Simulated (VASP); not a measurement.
A run of VASP 6.6.1 is set up as follows.

Contents of INCAR:

```
PREC     = Accurate       # precision mode
ENCUT    = 400            # plane-wave cutoff, eV
EDIFF    = 1E-6           # SCF threshold, eV
ISMEAR   = 0              # smearing method
SIGMA    = 0.04           # smearing width, eV
LREAL    = False          # projectors in reciprocal space
LASPH    = True           # aspherical terms in the spheres
NELM     = 120            # most SCF steps
ALGO     = Normal         # electronic algorithm
ISIF     = 2              # what is computed and relaxed
LWAVE    = False          # write WAVECAR
LCHARG   = False          # write CHGCAR
LDIPOL   = True         
IDIPOL   = 3            
DIPOL    = 0.5 0.5 0.629
GGA      = PE             # functional
NBANDS   = 18             # bands
GGA_COMPAT= False        
NELMDL   = -8
```

Contents of KPOINTS:

```
regular mesh
0
Gamma
  12 12 1
```

POSCAR

```
PtSe2
1.0
    3.7494113301      0.0000000000      0.0000000000
   -1.8747056650      3.2470854611      0.0000000000
    0.0000000000      0.0000000000     24.0000000000
Se Pt
2 1
Direct
    0.0000000000      0.0000000000      0.5754662093
    0.3333333333      0.6666666667      0.6829143249
    0.6666666667      0.3333333333      0.6291277480
```

Potentials or basis: VASP PAW PBE potentials, release 64 (Se, Pt).

Launch:

```sh
$ cat potpaw_PBE.64/Se/POTCAR potpaw_PBE.64/Pt/POTCAR > POTCAR
$ mpirun -np 1 vasp_std > vasp.out
```

Predict the largest force.

0.216 eV/Å.

Estimate the band gap on the k mesh.

1.40 eV (least direct gap 1.55 eV).

Forces in eV/Å, atoms in the order of the input:
```
Se   0.000  0.000 -0.216
Se   0.000  0.000  0.192
Pt   0.000  0.000  0.025
```

Caveat: spin-orbit coupling is left out, which moves the levels of the heavy elements.

Cost: the PBE single point behind this (3 atoms in its input) took 1.7 min on one MPI rank of Intel Xeon (Emerald Rapids). The host was shared with other jobs.
